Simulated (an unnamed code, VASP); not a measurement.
P in VASP and in the unnamed code

```
P
1.0
     3.25788    0.00000    0.00000
    -1.62894    2.82141    0.00000
     0.00000    0.00000   34.67903
P
4
Cartesian
  1.6289 0.9405 8.3356
  0.0000 1.8809 7.0930
  0.0000 1.8809 12.9070
  0.0000 0.0000 11.6644
```

Alike in both runs: functional PBE; dispersion D3(BJ); k mesh 9 × 9 × 1; occupations gaussian, width 0.02 eV; no spin polarisation.

The unnamed code relaxed the structure, and its values are those at the end. VASP's run is a single point on that final structure, the one shown.

|  | VASP | unnamed code |
| --- | --- | --- |
| version | VASP 6.6.1 | unnamed code |
| potentials or method | VASP PAW PBE potentials, release 64 (P) | scalar-relativistic, plane waves, PAW |
| plane-wave cutoff (eV) | 520 | 420 |
| valence electrons in the cell | 20 | 20 |

|  | VASP | unnamed code | unnamed code less VASP |
| --- | --- | --- | --- |
| gap on the k mesh at the Fermi level (eV) | 1.23 | 1.19 | -0.040 |
| least direct gap on the mesh (eV) | 1.81 | 1.77 | -0.042 |
| rms of the force components (eV/Å) | 0.053 | 0.001 | -0.0523 |

How long it took:

|  | VASP | unnamed code |
| --- | --- | --- |
| wall time | not given | 28 s |
| run on | 1 core | 1 thread |
| processor | virtual AMD Turin | Arm Neoverse V1 |
| launch command | `mpirun -np 1 vasp_std > vasp.out` | `dft run input.yaml --threads 1 --pin off --max-ram 2048MiB --backend cpu --events-out ev --progress --plain --runs-dir out` |

Each run was timed once on a host shared with other jobs, which can slow it. The unnamed code's time covers its whole relaxation, of 6 steps. The unnamed code was a development build. These times show the scale of the cost.
